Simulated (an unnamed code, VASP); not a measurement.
**Two plane-wave programs on TaN**

```
Ta N
1.0
     3.05000    0.00000    0.00000
    -1.52500    2.64138    0.00000
     0.00000    0.00000    4.94000
Ta N
2 2
Cartesian
  0.0000 1.7609 0.0000
  1.5250 0.8805 2.4700
  0.0000 1.7609 1.9019
  1.5250 0.8805 4.3719
```

Alike in both runs: task relaxation of cell and atoms; functional r2SCAN; k mesh 10 × 10 × 6; occupations fermi-dirac, width 0.05 eV; no spin polarisation.

|  | VASP | unnamed code |
| --- | --- | --- |
| version | VASP 6.6.1 | unnamed code |
| potentials or method | VASP PAW PBE potentials, release 64 (Ta_pv, N) | unnamed-code PAW |
| plane-wave cutoff (eV) | 600 | 500 |
| valence electrons in the cell | 32 | 36 |

The unnamed code gave:

* gap on the k mesh at the Fermi level, each at its own relaxed structure (eV): none
* relaxed volume (Å³/atom): 12.95
* relaxed length of the cell vector where the two differ most in proportion (Å): 3.136

Task: What did VASP give for the same quantities?

Result: gap on the k mesh at the Fermi level, each at its own relaxed structure (eV): none; relaxed volume (Å³/atom): 12.99; relaxed length of the cell vector where the two differ most in proportion (Å): 3.144.

VASP's potentials were made for PBE, not for r2SCAN. A gap of «none» marks a metal or a gap that the smearing closes. VASP's potentials hold 32 valence electrons a cell and the unnamed code's 36, so a difference there can come from the potentials and not from the codes.

Spin-orbit coupling is off throughout. Noted on VASP's run: the volume moved by over 15 %. Noted on the unnamed code's run: the volume moved by over 15 %; the plane-wave basis is chosen anew once the cell has moved, so the energies of steps on either side of that aren't comparable.

Run times:

|  | VASP | unnamed code |
| --- | --- | --- |
| wall time | not given | 63 s |
| run on | 1 core | 2 threads |
| processor | AMD EPYC 9R45 (Zen 5) | Arm Neoverse V2 |
| launch command | `mpirun -np 1 vasp_std > vasp.out` | `dft run input.yaml --threads 2 --pin off --max-ram 5632MiB --backend cpu --events-out ev --progress --plain --runs-dir out` |

Each time is that of a single run on a shared host, so it is rough. The unnamed code's time covers its whole relaxation, of 13 steps. The unnamed code was a development build. These times show the scale of the cost.
